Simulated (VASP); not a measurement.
Here is a VASP 6.6.1 calculation.

Contents of INCAR:

```
SYSTEM = HgTe
  PREC = Accurate
  ENCUT = 500
  EDIFF = 1E-6
  ISMEAR = 0
  SIGMA = 0.01
  LREAL = .FALSE.
  LASPH = .TRUE.
  NELM = 120
  ALGO = Normal
  ISIF = 2
  LWAVE = .FALSE.
  LCHARG = .FALSE.
  NBANDS = 36
  GGA_COMPAT = .FALSE.
```

KPOINTS

```
regular mesh
0
G
  4 4 2
  0 0 0
```

File POSCAR:

```
HgTe
1.0
    4.6629260000      0.0000000000      0.0000000000
   -2.3314630000      4.0382120000      0.0000000000
    0.0000000000      0.0000000000     10.4080030000
Hg Te
3 3
Direct
    0.6883190000      0.6883190000      0.0000000000
    0.3116810000      0.0000000000      0.6666666667
    0.0000000000      0.3116810000      0.3333333333
    0.5137170000      0.5137170000      0.5000000000
    0.4862830000      0.0000000000      0.1666666667
    0.0000000000      0.4862830000      0.8333333333
```

Potentials or basis: VASP PAW LDA potentials, release 64 (Hg, Te).

The run is started by

```sh
$ cat potpaw_LDA.64/Hg/POTCAR potpaw_LDA.64/Te/POTCAR > POTCAR
$ mpirun -np 1 vasp_std > vasp.out
```

Q: What does it give for the pressure?

A: -2.8 GPa.

Q: Predict the band gap on the k mesh.

A: 0.60 eV (least direct gap 0.77 eV).

Q: Estimate the largest force.

A: 0.076 eV/Å.

Forces on the atoms (eV/Å):
```
Hg  -0.020 -0.034  0.000
Hg   0.040  0.000  0.000
Hg  -0.020  0.034  0.000
Te  -0.038 -0.065  0.000
Te   0.076  0.000  0.000
Te  -0.038  0.065  0.000
```

Caveat: spin-orbit coupling is left out, which moves the levels of the heavy elements. A k mesh can miss the band edges.

The LDA single point behind this (6 atoms in its input) took 60 s (wall time) on one MPI rank of AMD EPYC (Zen 3). The host was shared with other jobs.
